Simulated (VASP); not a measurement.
Runs of VASP 6.6.1 on Li2ClF. The structure is tetragonal, space group P4/mmm (No. 123). The conventional cell has a = 3.343 Å, b = 3.343 Å, c = 4.601 Å, α = 90.00°, β = 90.00°, γ = 90.00°. Within 3.0 Å of F (site symmetry 4/mmm) lie 6 Li at 2.30 to 2.36 Å. Within 3.0 Å of Li (site symmetry 4/mmm) lie 2 F at 2.30 Å and 4 Cl at 2.36 Å. Li (site symmetry 4/mmm) has 2 Cl at 2.30 Å and 4 F at 2.36 Å within 3.0 Å. Within 3.0 Å of Cl (site symmetry 4/mmm) lie 6 Li at 2.30 to 2.36 Å. 

```tsv
level	k mesh	cutoff (eV)	smearing	grid for exact exchange (PRECFOCK)	share of exact exchange	screening parameter	gap on the mesh (eV)	pressure (GPa)
HSE06	4 × 4 × 4	520	fermi-dirac 0.2 eV	Normal	0.25	0.2079 1/Å	(a)	-
r2SCAN	5 × 5 × 5	830	gaussian 0.01 eV	-	-	-	7.71	-0.4
PBE-based screened hybrid with 40 % exact exchange	4 × 4 × 4	520	gaussian 0.01 eV	Normal	0.4	0.2078 1/Å	8.94	-
r2SCAN+D3(BJ)	6 × 6 × 4	830	gaussian 0.01 eV	-	-	-	(b)	-1.6
```

Alike in all rows: task single point; potentials or basis VASP PAW PBE potentials, release 64 (F, Li_sv, Cl); no spin polarisation; cell as given.

Q: Estimate the missing entries.

A: (a) 8.05; (b) 7.30.

Caveats: some runs use coarse meshes; the PAW data sets were made with another functional, which shifts forces and pressure a little; the cutoff is under 1.25 times the usual one of these potentials, so pressure, stress and relaxed cells hold a basis-set (Pulay) error (at least some runs).

A k mesh can miss the band edges.

Run times: 4 timed runs behind this (inputs of 4 atoms) took 2.5 to 9.8 min of wall time each, on one MPI rank of Intel Xeon 8481C or Intel Xeon Platinum 8559C (Emerald Rapids). For example: r2SCAN+D3(BJ) single point, 2.5 min; r2SCAN single point, 2.9 min; HSE06 single point, 9.2 min. Launch command: `mpirun -np 1 vasp_std > vasp.out`. Each time covers all that its run computed. The hosts were shared with other jobs.
